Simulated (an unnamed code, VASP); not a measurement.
# ScSb2P3: VASP beside the unnamed code

INCAR

```
PREC = Accurate
ENCUT = 600
EDIFF = 1E-6
ISMEAR = 0
SIGMA = 0.1
LREAL = F
LASPH = T
NELM = 60
ALGO = Fast
ISIF = 3
LWAVE = F
LCHARG = F
GGA = PE
IBRION = 2
NSW = 90
EDIFFG = -0.04
```

File KPOINTS:

```
Automatic mesh
0
Gamma
  6 6 2
```

Contents of POSCAR:

```
ScSb2P3
1.0
    3.5343516084      0.0000000000      0.0000000000
    0.0000000000      3.5343516084      0.0000000000
    0.0000000000      0.0000000000     10.6338022663
Sc Sb P
1 2 3
Direct
    0.0000000000      0.0000000000      0.0000000000
    0.5000000000      0.5000000000      0.2500172053
    0.5000000000      0.5000000000      0.7499827947
    0.0000000000      0.5000000000      0.5000000000
    0.5000000000      0.0000000000      0.5000000000
    0.5000000000      0.5000000000      0.0000000000
```

Input for the unnamed code:

```yaml
crystal:
  lattice:
    - [3.5343516084, 0.0, 0.0]
    - [0.0, 3.5343516084, 0.0]
    - [0.0, 0.0, 10.6338022663]
  atoms:
    - { symbol: Sc, position: [0.0, 0.0, 0.0] }
    - { symbol: Sb, position: [0.5, 0.5, 0.2500172053] }
    - { symbol: Sb, position: [0.5, 0.5, 0.7499827947] }
    - { symbol: P, position: [0.0, 0.5, 0.5] }
    - { symbol: P, position: [0.5, 0.0, 0.5] }
    - { symbol: P, position: [0.5, 0.5, 0.0] }
basis:
  ecutwfc: 420
kpoints:
  mp_grid: { grid: [6, 6, 2] }
hamiltonian:
  xc: pbe
scf:
  occupations: { method: gaussian, width: 0.1 }
  lower_state_search: "off"
output:
  forces: true
  stress: true
  eigenvalues: true
relax:
  adjacent_minimum: "off"
  f_tol: 0.04
  max_steps: 70
  cell: { stress_tol: 0.4 }
```

Alike in both runs: task relaxation of cell and atoms; functional PBE; k mesh 6 × 6 × 2; occupations gaussian, width 0.1 eV; no spin polarisation.

|  | VASP | unnamed code |
| --- | --- | --- |
| version | VASP 6.6.1 | unnamed code |
| potentials or method | VASP PAW PBE potentials, release 64 (Sc_sv, Sb, P) | scalar-relativistic, plane waves, PAW |
| plane-wave cutoff (eV) | 600 | 420 |
| valence electrons in the cell | 36 | 56 |

The unnamed code gave:

* gap on the k mesh at the Fermi level, each at its own relaxed structure (eV): none
* relaxed volume (Å³/atom): 22.31
* relaxed length of the cell vector where the two differ most in proportion (Å): 3.548

Problem. Estimate VASP's values.

Solution. gap on the k mesh at the Fermi level, each at its own relaxed structure (eV): none; relaxed volume (Å³/atom): 22.39; relaxed length of the cell vector where the two differ most in proportion (Å): 3.554.

A gap of «none» marks a metal or a gap that the smearing closes. VASP's potentials hold 36 valence electrons a cell and the unnamed code's 56, so a difference there can come from the potentials and not from the codes.

Neither program's run includes spin-orbit coupling.

Cost of the runs:

|  | VASP | unnamed code |
| --- | --- | --- |
| wall time | not given | 16 s |
| run on | 1 core | 1 thread |
| processor | virtual AMD Turin | AMD EPYC 7R43 (Zen 3) |
| launch command | `mpirun -np 1 vasp_std > vasp.out` | `dft run input.yaml --threads 1 --pin off --max-ram 2560MiB --backend cpu --events-out ev --progress --plain --runs-dir out` |

Each time is that of a single run on a shared host, so it is rough. The unnamed code's time covers its whole relaxation, of 4 steps. The unnamed code was a development build. These times show the scale of the cost.
